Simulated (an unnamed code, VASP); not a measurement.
## TiS2: VASP beside the unnamed code

File POSCAR:

```
TiS2
1.0
    3.3300418772      0.0000000000      0.0000000000
   -1.6650209386      2.8839008613      0.0000000000
    0.0000000000      0.0000000000     25.6600000000
S Ti
2 1
Direct
    0.3333333333      0.6666666667      0.3052624079
    0.6666666667      0.3333333333      0.4179491782
    0.0000000000      0.0000000000      0.3615816079
```

File INCAR.step1:

```
PREC = Accurate
ENCUT = 400
EDIFF = 1E-5
ISMEAR = 0
SIGMA = 0.04
LREAL = F
LASPH = T
NELM = 120
ALGO = Normal
ISIF = 2
LWAVE = T
LCHARG = F
LDIPOL = T
IDIPOL = 3
DIPOL = 0.5 0.5 0.362
NBANDS = 19
GGA = PE
GGA_COMPAT = F
NELMDL = -8
```

The input INCAR.step2:

```
PREC = Accurate
ENCUT = 400
EDIFF = 1E-6
ISMEAR = 0
SIGMA = 0.04
LREAL = F
LASPH = T
NELM = 120
ALGO = Normal
ISIF = 2
LWAVE = F
LCHARG = F
LDIPOL = T
IDIPOL = 3
DIPOL = 0.5 0.5 0.362
GGA = PE
LHFCALC = T
HFSCREEN = 0.2079
PRECFOCK = Normal
NBANDS = 19
ISTART = 1
GGA_COMPAT = F
```

KPOINTS

```
regular mesh
0
Gamma
  6 6 1
```

Input for the unnamed code:

```yaml
crystal:
  lattice:
    - [3.3300418772, 0.0, 0.0]
    - [-1.6650209386, 2.8839008613, 0.0]
    - [0.0, 0.0, 25.66]
  atoms:
    - { symbol: S, position: [0.3333333333, 0.6666666667, 0.3052624079] }
    - { symbol: Ti, position: [0.0, 0.0, 0.3615816079] }
    - { symbol: S, position: [0.6666666667, 0.3333333333, 0.4179491782] }
basis:
  ecutwfc: 420
kpoints:
  mp_grid: { grid: [6, 6, 1] }
hamiltonian:
  xc: hse06
  pseudopotentials: { kind: paw, paw: { folder: soft_1 } }
scf:
  occupations: { method: gaussian, width: 0.04 }
  n_extra_bands: 7
  max_iter: 160
output:
  eigenvalues: true
  write_density: true
  write_potential: true
  elf: true
  volumetric_format: npy
efield:
  axis: 3
  dipole_correction: true
```

Alike in both runs: task single point; functional HSE06; k mesh 6 × 6 × 1; occupations gaussian, width 0.04 eV; no spin polarisation.

```csv
,VASP,unnamed code
version,VASP 6.6.1,unnamed code
potentials or method,"VASP PAW PBE potentials, release 64 (S, Ti_sv), cutoff 400 eV","scalar-relativistic, plane waves, PAW"
valence electrons in the cell,24,24
```

VASP gave:

* gap on the k mesh at the Fermi level (eV): 0.40
* least direct gap on the mesh (eV): 1.02

Estimate the unnamed code's values.

gap on the k mesh at the Fermi level (eV): 0.41; least direct gap on the mesh (eV): 1.03.

The unnamed code's warnings: xc potential rough in thin density.

How long it took:

- unnamed code: 57 s of wall time on 2 threads of an AMD EPYC 7R43 (Zen 3), started by `dft run input.yaml --threads 2 --pin off --max-ram 5120MiB --backend cpu --events-out ev --progress --plain --runs-dir out`.

Each time is that of a single run on a shared host, so it is rough. A run may also have computed things that aren't shown. The unnamed code was a development build.
